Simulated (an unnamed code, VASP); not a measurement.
**Co in VASP and in the unnamed code**

```
Co
1.0
     2.49371    0.00000    0.00000
    -1.24686    2.15962    0.00000
     0.00000    0.00000    4.03009
Co
2
Cartesian
  0.0000 1.4397 1.0075
  1.2469 0.7199 3.0226
```

Alike in both runs: functional PBE; k mesh 20 × 20 × 12; occupations gaussian, width 0.05 eV; collinear spin.

The unnamed code relaxed the structure, and its values are those at the end. VASP's run is a single point on that final structure, the one shown.

|  | VASP | unnamed code |
| --- | --- | --- |
| version | VASP 6.6.1 | unnamed code |
| potentials or method | VASP PAW PBE potentials, release 64 (Co) | scalar-relativistic, plane waves, PAW |
| plane-wave cutoff (eV) | 520 | 420 |
| valence electrons in the cell | 18 | 34 |

```tsv
	VASP	unnamed code	unnamed code less VASP
gap on the k mesh at the Fermi level (eV)	none	none	-
pressure (GPa)	-0.8	0.0	+0.75
net moment per atom (μB)	1.60	1.60	+0.008
size of the moment on the site where the two differ most (μB)	1.62	1.68	+0.063
```

Site moments also hang on the region over which each program counts them. A gap of «none» marks a metal or a gap that the smearing closes. VASP's potentials hold 18 valence electrons a cell and the unnamed code's 34, so a difference there can come from the potentials and not from the codes.

How long it took:

|  | VASP | unnamed code |
| --- | --- | --- |
| wall time | not given | 107 s |
| run on | 1 core | 1 thread |
| processor | Intel Xeon Platinum 8488C (Sapphire Rapids) | Intel Xeon Platinum 8488C (Sapphire Rapids) |
| launch command | `mpirun -np 1 vasp_std > vasp.out` | `dft run input.yaml --threads 1 --pin off --max-ram 2560MiB --backend cpu --events-out ev --progress --plain --runs-dir out` |

Each time is that of a single run on a host shared with other jobs, which can slow it. The unnamed code's time covers its whole relaxation, of 5 steps. The unnamed code was a development build.
